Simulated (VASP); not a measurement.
Fe: single point with BLYP

Crystal: Fe.

```xyz
1
Lattice="2.3019 0.0000 0.0000 0.0000 2.3019 0.0000 0.0000 0.0000 2.3019" Properties=species:S:1:pos:R:3 pbc="T T T"
Fe    0.0000    0.0000    0.0000
```

| Item | Value |
| --- | --- |
| Program | VASP 6.6.1 |
| Task | single point |
| Functional | BLYP |
| Potentials or basis | VASP PAW PBE potentials, release 64 (Fe) |
| Cutoff | 520 eV |
| k mesh | 15 × 15 × 15 |
| Occupations | fermi-dirac, width 0.1 eV |
| Spin | no spin polarisation |
| Dipole correction | no |
| Further INCAR settings | ALGO = Normal; EDIFF = 1e-06; NBANDS = 10 |

```json
{
 "Pressure": "-0.4 GPa",
 "Band gap on the k mesh": "zero (band 4 reaches 7.72 eV, above the bottom of band 5 at 5.18 eV)"
}
```

Levels at points of the mesh, in eV from the Fermi level:
| k point | band 2 | band 3 | band 4 | band 5 | band 6 | band 7 |
| --- | --- | --- | --- | --- | --- | --- |
| (0.00, 0.00, 0.00) | -3.58 | -3.58 | 0.91 | 0.91 | 0.91 | 20.22 |

Wall time 7.1 s on 1 thread of Intel(R) Xeon(R) 6975P-C (Granite Rapids), on a shared host, peak memory 0.12 GiB.

Caveat: the PAW data sets were made with another functional, which shifts forces and pressure a little; the run has no spin polarisation. Spin polarisation is off, so any magnetic state and its effect on volume and gap are missing.
